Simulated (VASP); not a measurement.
A run of VASP 6.6.1 is set up as follows.

Contents of INCAR:

```
  PREC = Accurate
  ENCUT = 520
  EDIFF = 1E-6
  ISMEAR = 0
  SIGMA = 0.02
  LREAL = False
  LASPH = True
  NELM = 120
  ALGO = Normal
  ISIF = 2
  LWAVE = False
  LCHARG = False
  LDIPOL = True
  IDIPOL = 3
  DIPOL = 0.5 0.5 0.500
  GGA = PE
  NBANDS = 11
  GGA_COMPAT = False
  NELMDL = -8
```

File KPOINTS:

```
regular mesh
0
Gamma
  9 9 1
```

Contents of POSCAR:

```
AlN
1.0
    3.2330000000      0.0000000000      0.0000000000
   -1.6165000000      2.7998601304      0.0000000000
    0.0000000000      0.0000000000     28.0000000000
Al N
1 1
Direct
    0.3333333333      0.6666666667      0.5178571429
    0.6666666667      0.3333333333      0.4821428571
```

Potentials or basis: VASP PAW PBE potentials, release 64 (Al, N).

Run with:

```sh
$ cat potpaw_PBE.64/Al/POTCAR potpaw_PBE.64/N/POTCAR > POTCAR
$ mpirun -np 1 vasp_std > vasp.out
```

Task: Estimate the band gap on the k mesh.

Result: Zero (filled and empty bands touch).

Task: Estimate the largest force.

Result: 5.921 eV/Å.

Forces on the atoms (eV/Å):
```
Al   0.000  0.000 -5.921
N    0.000  0.000  5.921
```

Cost: the PBE single point behind this (2 atoms in its input) took 66 s on one MPI rank of Intel Xeon 8481C. The host was shared with other jobs.
